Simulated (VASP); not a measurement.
# CdIr in VASP: a series of runs

The runs below take CdIr through single point, with PBE.

Program: VASP 6.6.1. These are calculated values, not measurements. Logs are shortened: lines on timing, memory, paths and dates and some standing lists are left out, and cuts for length are marked.

## (1) The cell of the first run

Symmetry: P4mm, No. 99, tetragonal system. Conventional cell: a = 3.284 Å, b = 3.284 Å, c = 3.386 Å, α = 90.00°, β = 90.00°, γ = 90.00°. Within 3.4 Å of Cd (site symmetry 4mm) lie 8 Ir at 2.50 to 3.38 Å and 6 Cd at 3.28 to 3.39 Å. Within 3.4 Å of Ir (site symmetry 4mm) lie 8 Cd at 2.50 to 3.38 Å and 6 Ir at 3.28 to 3.39 Å.

## (2) Single point, PBE

INCAR reads:

```
SYSTEM = CdIr
PREC     = Accurate       ! precision mode
ENCUT    = 520            ! plane-wave cutoff, eV
EDIFF    = 1E-7           ! SCF threshold, eV
ISMEAR   = -1             ! smearing method
SIGMA    = 0.05           ! smearing width, eV
LREAL    = .False.        ! projectors in reciprocal space
LASPH    = .True.         ! aspherical terms in the spheres
NELM     = 60             ! most SCF steps
ALGO     = Normal         ! electronic algorithm
ISIF     = 2              ! what is computed and relaxed
LWAVE    = .False.        ! write WAVECAR
LCHARG   = .False.        ! write CHGCAR
GGA      = PE             ! functional
NBANDS   = 18             ! bands
```

KPOINTS reads:

```
Automatic mesh
0
Gamma
  8 8 8
  0 0 0
```

POSCAR reads:

```
CdIr
1.0
    3.2839089500      0.0000000000      0.0000000000
    0.0000000000      3.2839089500      0.0000000000
    0.0000000000      0.0000000000      3.3861751100
Cd Ir
1 1
Direct
    0.0000000000      0.0000000000      0.7424761500
    0.5000000000      0.5000000000      0.0187378300
```

Potentials or basis: VASP PAW PBE potentials, release 64 (Cd, Ir).

On the command line:

```sh
cat potpaw_PBE.64/Cd/POTCAR potpaw_PBE.64/Ir/POTCAR > POTCAR
mpirun -np 1 vasp_std > vasp.out
```

OUTCAR:

```text
SYSTEM = CdIr
   PREC = Accurate
   ENCUT = 520
   EDIFF = 1E-7
   ISMEAR = -1
   LREAL = .False.
   LASPH = .True.
   NELM = 60
   ISIF = 2
   GGA = PE

 ion  position               nearest neighbor table
   1  0.000  0.000  0.742-   2 2.50   2 2.50   2 2.50   2 2.50   2 3.38   2 3.38   2 3.38   2 3.38

   2  0.500  0.500  0.019-   1 2.50   1 2.50   1 2.50   1 2.50   1 3.38   1 3.38   1 3.38   1 3.38

  LATTYP: Found a simple tetragonal cell.
 ALAT       =     3.2839089500
 C/A-ratio  =     1.0311415942

  Lattice vectors:

 A1 = (   3.2839089500,   0.0000000000,   0.0000000000)
 A2 = (   0.0000000000,   3.2839089500,   0.0000000000)
 A3 = (   0.0000000000,   0.0000000000,   3.3861751100)

Analysis of symmetry for initial positions (statically):
=====================================================================
 Subroutine PRICEL returns:
 Original cell was already a primitive cell.

 Routine SETGRP: Setting up the symmetry group for a
 simple tetragonal supercell.

 Subroutine GETGRP returns: Found  8 space group operations
 (whereof  8 operations were pure point group operations)
 out of a pool of 16 trial point group operations.

The static configuration has the point symmetry C_4v.

Analysis of symmetry for dynamics (positions and initial velocities):
=====================================================================
 Subroutine PRICEL returns:
 Original cell was already a primitive cell.

 Routine SETGRP: Setting up the symmetry group for a
 simple tetragonal supercell.

 Subroutine GETGRP returns: Found  8 space group operations
 (whereof  8 operations were pure point group operations)
 out of a pool of 16 trial point group operations.

The dynamic configuration has the point symmetry C_4v.

 Subroutine INISYM returns: Found  8 space group operations
 (whereof  8 operations are pure point group operations),
 and found     1 'primitive' translations

----------------------------------------------------------------------------------------

                                     Primitive cell

  volume of cell :      36.5167

  direct lattice vectors                    reciprocal lattice vectors
     3.283908950  0.000000000  0.000000000     0.304515142  0.000000000  0.000000000
     0.000000000  3.283908950  0.000000000     0.000000000  0.304515142  0.000000000
     0.000000000  0.000000000  3.386175110     0.000000000  0.000000000  0.295318454

  length of vectors
     3.283908950  3.283908950  3.386175110     0.304515142  0.304515142  0.295318454

  position of ions in fractional coordinates (direct lattice)
     0.000000000  0.000000000  0.742476150
     0.500000000  0.500000000  0.018737830

  ion indices of the primitive-cell ions
   primitive index   ion index
                 1           1
                 2           2

----------------------------------------------------------------------------------------

 KPOINTS: Automatic mesh

Automatic generation of k-mesh.
 Grid dimensions read from file:
 generate k-points for:    8    8    8

 Generating k-lattice:

  Cartesian coordinates                     Fractional coordinates (reciprocal lattice)
     0.038064393  0.000000000  0.000000000     0.125000000  0.000000000  0.000000000
     0.000000000  0.038064393  0.000000000     0.000000000  0.125000000  0.000000000
     0.000000000  0.000000000  0.036914807     0.000000000  0.000000000  0.125000000

  Length of vectors
     0.038064393  0.038064393  0.036914807

  Shift w.r.t. Gamma in fractional coordinates (k-lattice)
     0.000000000  0.000000000  0.000000000

 Subroutine IBZKPT returns following result:
 ===========================================

 Found     75 irreducible k-points:

 Following reciprocal coordinates:
            Coordinates               Weight
  0.000000  0.000000  0.000000      1.000000
  0.125000  0.000000  0.000000      4.000000
  0.250000  0.000000  0.000000      4.000000
  0.375000  0.000000  0.000000      4.000000
  0.500000  0.000000  0.000000      2.000000
  0.125000  0.125000  0.000000      4.000000
[... 16 lines left out ...]
  0.375000  0.125000  0.125000     16.000000
  0.500000  0.125000  0.125000      8.000000
 [... further k-points ...]
   k-points           NKPTS =     75   k-points in BZ     NKDIM =     75   number of bands    NBANDS=     18
   number of dos      NEDOS =    301   number of ions     NIONS =      2
   total plane-waves  NPLWV =  16128
   dimension x,y,z NGX =    24 NGY =   24 NGZ =   28
   dimension x,y,z NGXF=    48 NGYF=   48 NGZF=   56
   ions per type =               1   1
   NGX,Y,Z   is equivalent  to a cutoff of  12.15, 12.15, 13.75 a.u.
   NGXF,Y,Z  is equivalent  to a cutoff of  24.30, 24.30, 27.49 a.u.
 SYSTEM =  CdIr
   PREC   = accura    normal or accurate (medium, high low for compatibility)
   ISTART =      0    job   : 0-new  1-cont  2-samecut
   ICHARG =      2    charge: 1-file 2-atom 10-const
   ISPIN  =      1    spin polarized calculation?
   LNONCOLLINEAR =      F non collinear calculations
   LSORBIT =      F    spin-orbit coupling
   LASPH  =      T    aspherical Exc in radial PAW
   ENCUT  =  520.0 eV  38.22 Ry    6.18 a.u.   6.11  6.11  6.30*2*pi/ulx,y,z
   NELM   =     60;   NELMIN=  2; NELMDL= -5     # of ELM steps
   EDIFF  = 0.1E-06   stopping-criterion for ELM
   LREAL  =      F    real-space projection
   EDIFFG = 0.1E-05   stopping-criterion for IOM
   NSW    =      0    number of steps for IOM
   IBRION =     -1    ionic relax: 0-MD 1-quasi-New 2-CG
   NFREE  =      0    steps in history (QN), initial steepest desc. (CG)
   ISIF   =      2    stress and relaxation
   ISYM   =      2    0-nonsym 1-usesym 2-fastsym
   POTIM  = 0.5000    time-step for ionic-motion
   TEBEG  =    0.0;   TEEND  =   0.0 temperature during run
   PSTRESS=    0.0 pullay stress
   NELECT =      21.0000    total number of electrons
   NUPDOWN=      -1.0000    fix difference up-down
   EMIN   =  10.00;   EMAX   =-10.00  energy-range for DOS
   EFERMI =   0.00;   METHOD = LEGACY
   ISMEAR =    -1;   SIGMA  =   0.05  broadening in eV -4-tet -1-fermi 0-gaus
   EFERMI_NEDOS =   21; number of points for ismear=-14 and -15
   IALGO  =     38    algorithm
   IMIX   =      4    mixing-type and parameters
     AMIX     =   0.40;   BMIX     =  1.00
     AMIX_MAG =   1.60;   BMIX_MAG =  1.00
  volume/ion in A,a.u.               =      18.26       123.21
  Fermi-wavevector in a.u.,A,eV,Ry     =   1.361395  2.572663 25.216977  1.853396
  Thomas-Fermi vector in A             =   2.487974
   LORBIT       =      0    0 simple, 1 ext, 2 COOP (PROOUT), +10 PAW based schemes
   GGA     = PE    functional components
   LHFCALC =     F    Hartree Fock is set to
   AEXX    =    0.0000 exact exchange contribution
   IVDW    =     0    specifies the selected vdW correction
   LEPSILON=     F    determine dielectric tensor
   LRPA    =     F    only Hartree local field effects (RPA)
 non-spin polarized calculation
  energy-cutoff  :      520.00
  volume of cell :       36.52
 maximum number of plane-waves:      1012
   NGX = 13   NGY = 13   NGZ = 13

 number of electron      20.9999996 magnetization

 Free energy of the ion-electron system (eV)
  ---------------------------------------------------
  ext. energy  EPLUGINS =         0.00000000
  ---------------------------------------------------
  free energy    TOTEN  =        -7.22481853 eV

  energy without entropy =       -7.19997443  energy(sigma->0) =       -7.21239648

 E-fermi :   4.3901     XC(G=0): -12.0479

 val. band max:        4.3835657047   @ k =   0.2500   0.2500   0.3750
 cond. band min:       4.3922820772   @ k =   0.5000   0.3750   0.3750
 fundamental gap:      0.0087163725
 Fermi energy:         4.3901218230

 k-point     1 :       0.0000    0.0000    0.0000
  band No.  band energies     occupation
      1      -4.6440      2.00000
      2      -4.3513      2.00000
      3      -4.0206      2.00000
      4      -3.7883      2.00000
      5      -3.3957      2.00000
      6      -3.3957      2.00000
[... 10 lines left out ...]
     17      18.3029      0.00000
     18      23.3715      0.00000

 k-point     2 :       0.1250    0.0000    0.0000
  band No.  band energies     occupation
      1      -4.5440      2.00000
      2      -4.2049      2.00000
      3      -4.0303      2.00000
      4      -3.7292      2.00000
      5      -3.4080      2.00000
      6      -3.3895      2.00000
[... 10 lines left out ...]
     17      19.6092      0.00000
     18      23.0646      0.00000

 k-point     3 :       0.2500    0.0000    0.0000
  band No.  band energies     occupation
      1      -4.3532      2.00000
      2      -4.0328      2.00000
      3      -3.9892      2.00000
      4      -3.7590      2.00000
      5      -3.4623      2.00000
      6      -2.8565      2.00000
[... 10 lines left out ...]
     17      21.5866      0.00000
     18      22.0349      0.00000

 k-point     4 :       0.3750    0.0000    0.0000
  band No.  band energies     occupation
      1      -4.2588      2.00000
      2      -3.9950      2.00000
      3      -3.9177      2.00000
      4      -3.7562      2.00000
      5      -3.5626      2.00000
      6      -1.6567      2.00000
[... 375 lines left out ...]
      4      -3.8041      2.00000
      5      -3.5071      2.00000
      6      -2.3256      2.00000
[... 10 lines left out ...]
     17      19.4191      0.00000
     18      21.2822      0.00000

 k-point    23 :       0.3750    0.1250    0.1250
  band No.  band energies     occupation
      1      -4.1338      2.00000
      2      -4.0896      2.00000
      3      -3.9363      2.00000
      4      -3.6683      2.00000
      5      -3.5989      2.00000
      6      -1.1517      2.00000
[... 10 lines left out ...]
     17      20.2457      0.00000
     18      21.2865      0.00000

 k-point    24 :       0.5000    0.1250    0.1250
  band No.  band energies     occupation
      1      -4.1074      2.00000
      2      -4.0992      2.00000
      3      -3.9549      2.00000
      4      -3.6753      2.00000
      5      -3.5449      2.00000
      6       0.0609      2.00000
[... 10 lines left out ...]
     17      20.4154      0.00000
     18      21.9089      0.00000

 [... further k-points ...]

------------------------ aborting loop because EDIFF is reached ----------------------------------------

  FORCE on cell =-STRESS in cart. coord.  units (eV):
  Direction    XX          YY          ZZ          XY          YZ          ZX
  --------------------------------------------------------------------------------------
  -------------------------------------------------------------------------------------
  Total        7.0331211      7.0331211     -0.4480967      0.0000000     -0.0000000      0.0000000
  in kB      308.5794844    308.5794844    -19.6603270      0.0000000     -0.0000000      0.0000000
  external PRESSURE =     199.1662139 kB  Pullay stress =       0.0000000 kB

 VOLUME and BASIS-vectors are now :
 -----------------------------------------------------------------------------
  energy-cutoff  :      520.00
  volume of cell :       36.52
      direct lattice vectors                 reciprocal lattice vectors
     3.283908950  0.000000000  0.000000000     0.304515142  0.000000000  0.000000000
     0.000000000  3.283908950  0.000000000     0.000000000  0.304515142  0.000000000
     0.000000000  0.000000000  3.386175110     0.000000000  0.000000000  0.295318454

 POSITION                                       TOTAL-FORCE (eV/Angst)
 -----------------------------------------------------------------------------------
      0.00000      0.00000      2.51415         0.000000     -0.000000     -3.680878
      1.64195      1.64195      0.06345         0.000000      0.000000      3.680878
 -----------------------------------------------------------------------------------
    total drift:                                0.000000      0.000000     -0.000965

  FREE ENERGIE OF THE ION-ELECTRON SYSTEM (eV)
  ---------------------------------------------------
  free  energy   TOTEN  =        -7.2248185301 eV

  energy  without entropy=       -7.1999744278  energy(sigma->0) =       -7.21239648
```

Wall time 29 s (1 thread of Intel Xeon Platinum 8259CL at 2.50GHz (Skylake/Cascade Lake), shared host); peak memory 0.18 GiB.

Results:

```
Free energy            : -7.2248 eV
Pressure               : 19.9 GPa
Largest force          : 3.681 eV/Å
Band gap on the k mesh : zero (an odd number of electrons rules out a gap without spin polarisation)
```

Forces in eV/Å, atoms in the order of the input:
```
Cd   0.000  0.000 -3.681
Ir   0.000  0.000  3.681
```

Levels at points of the mesh, in eV from the Fermi level:
| k point | band 8 | band 9 | band 10 | band 11 | band 12 | band 13 |
| --- | --- | --- | --- | --- | --- | --- |
| (0.00, 0.00, 0.00) | -1.94 | -0.49 | -0.49 | 0.20 | 6.83 | 6.83 |
| (0.50, 0.00, 0.00) | -1.93 | -1.47 | -0.77 | 0.11 | 0.73 | 8.83 |
| (0.50, 0.50, 0.00) | -1.55 | -1.55 | 0.20 | 0.20 | 0.36 | 3.76 |
| (0.00, 0.00, 0.50) | -2.07 | -1.36 | -1.36 | 0.10 | 0.93 | 10.83 |
| (0.50, 0.00, 0.50) | -0.93 | -0.52 | -0.27 | 0.38 | 0.76 | 2.95 |
| (0.50, 0.50, 0.50) | -3.08 | 0.40 | 0.41 | 3.46 | 3.94 | 3.94 |

Caveat: the cell stands under pressure; spin-orbit coupling is left out, which moves the levels of the heavy elements; forces of over 1 eV/Å act on the atoms, so gaps and moduli don't describe the material at rest.

## (3) Single point, PBE (atoms moved at random)

INCAR reads:

```
SYSTEM = CdIr
ALGO     = Fast           ! electronic algorithm
EDIFF    = 1E-6           ! SCF threshold, eV
ENCUT    = 520            ! plane-wave cutoff, eV
GGA      = PE             ! functional
ISIF     = 2              ! what is computed and relaxed
ISMEAR   = -1             ! smearing method
LASPH    = .True.         ! aspherical terms in the spheres
LCHARG   = .False.        ! write CHGCAR
LREAL    = .False.        ! projectors in reciprocal space
LWAVE    = .False.        ! write WAVECAR
NBANDS   = 18             ! bands
NELM     = 60             ! most SCF steps
PREC     = Accurate       ! precision mode
SIGMA    = 0.05           ! smearing width, eV
```

KPOINTS reads:

```
k-points
0
Gamma
  8 8 8
  0 0 0
```

POSCAR reads:

```
CdIr
1.0
    3.2839089500      0.0000000000      0.0000000000
    0.0000000000      3.2839089500      0.0000000000
    0.0000000000      0.0000000000      3.3861751100
Cd Ir
1 1
Direct
   -0.0092900000      0.0001120000      0.7417040000
    0.5098100000      0.5029490000      0.0286240000
```

Potentials or basis: VASP PAW PBE potentials, release 64 (Cd, Ir).

On the command line:

```sh
cat potpaw_PBE.64/Cd/POTCAR potpaw_PBE.64/Ir/POTCAR > POTCAR
mpirun -np 1 vasp_std > vasp.out
```

Run time: 1.8 min. Hardware: 1 thread of Intel Xeon Platinum 8259CL at 2.50GHz (Skylake/Cascade Lake), shared host; peak memory 0.28 GiB.

The run converged. Its results:

```yaml
Free_energy: -7.3211 eV
Pressure: 18.0 GPa
Largest_force: 3.820 eV/Å
Band_gap_on_the_k_mesh: zero (an odd number of electrons rules out a gap without spin polarisation)
```

Forces in eV/Å, atoms in the order of the input:
```
Cd   1.092  0.165 -3.657
Ir  -1.092 -0.165  3.657
```

Stress tensor (GPa, compression positive):
```
27.70  0.19 -4.51
 0.19 28.35 -0.68
-4.51 -0.68 -1.92
```

Levels at points of the mesh, in eV from the Fermi level:
```
           k point  band 9  band 10  band 11  band 12  band 13  band 14
(0.00, 0.00, 0.00)   -0.45    -0.44     0.19     6.83     6.85     8.30
(0.50, 0.00, 0.00)   -1.42    -0.79     0.11     0.79     8.91    10.22
(0.00, 0.50, 0.00)   -1.42    -0.78     0.11     0.78     8.90    10.22
(0.50, 0.50, 0.00)   -1.49     0.20     0.21     0.40     3.74     5.47
(0.00, 0.00, 0.50)   -1.35    -1.34     0.08     0.94    10.86    10.93
(0.50, 0.00, 0.50)   -0.48    -0.26     0.41     0.69     2.96     5.04
(0.00, 0.50, 0.50)   -0.47    -0.26     0.40     0.69     2.97     5.03
(0.50, 0.50, 0.50)    0.43     0.44     3.44     4.04     4.07     4.93
```

Caveat: the cell differs from its parent crystal (atoms moved at random); the cell stands under pressure; spin-orbit coupling is left out, which moves the levels of the heavy elements; forces of over 1 eV/Å act on the atoms, so gaps and moduli don't describe the material at rest.
